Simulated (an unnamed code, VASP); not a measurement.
**MnSb in VASP and in the unnamed code**

```xyz
2
Lattice="3.3636 0.0000 0.0000 0.0000 3.3636 0.0000 0.0000 0.0000 3.3636" Properties=species:S:1:pos:R:3 pbc="T T T"
Mn    0.0000    0.0000    0.0000
Sb    1.6818    1.6818    1.6818
```

Alike in both runs: functional PBE; k mesh 12 × 12 × 12; occupations gaussian, width 0.1 eV; collinear spin.

The unnamed code relaxed the structure, and its values are those at the end. VASP's run is a single point on that final structure, the one shown.

|  | VASP | unnamed code |
| --- | --- | --- |
| version | VASP 6.6.1 | unnamed code |
| potentials or method | VASP PAW PBE potentials, release 64 (Mn_pv, Sb) | scalar-relativistic, plane waves, PAW |
| plane-wave cutoff (eV) | 520 | 420 |
| valence electrons in the cell | 18 | 30 |

|  | VASP | unnamed code | unnamed code less VASP |
| --- | --- | --- | --- |
| gap on the k mesh at the Fermi level (eV) | none | none | - |
| pressure (GPa) | 0.0 | 0.0 | +0.02 |
| net moment per atom (μB) | 1.56 | 1.57 | +0.002 |
| size of the moment on the site where the two differ most (μB) | 3.23 | 3.29 | +0.059 |

Site moments also hang on the region over which each program counts them. A gap of «none» marks a metal or a gap that the smearing closes. VASP's potentials hold 18 valence electrons a cell and the unnamed code's 30, so a difference there can come from the potentials and not from the codes.

Spin-orbit coupling is off throughout.

Cost of the runs:

|  | VASP | unnamed code |
| --- | --- | --- |
| wall time | not given | 44 s |
| run on | 1 core | 1 thread |
| processor | Intel Xeon Platinum 8259CL (Skylake/Cascade Lake) | Arm Neoverse V2 |
| launch command | `mpirun -np 1 vasp_std > vasp.out` | `dft run input.yaml --threads 1 --pin off --max-ram 2560MiB --backend cpu --events-out ev --progress --plain --runs-dir out` |

Each time is that of a single run on a shared host, so it is rough. The unnamed code's time covers its whole relaxation, of 6 steps. The unnamed code was a development build. These times show the scale of the cost.
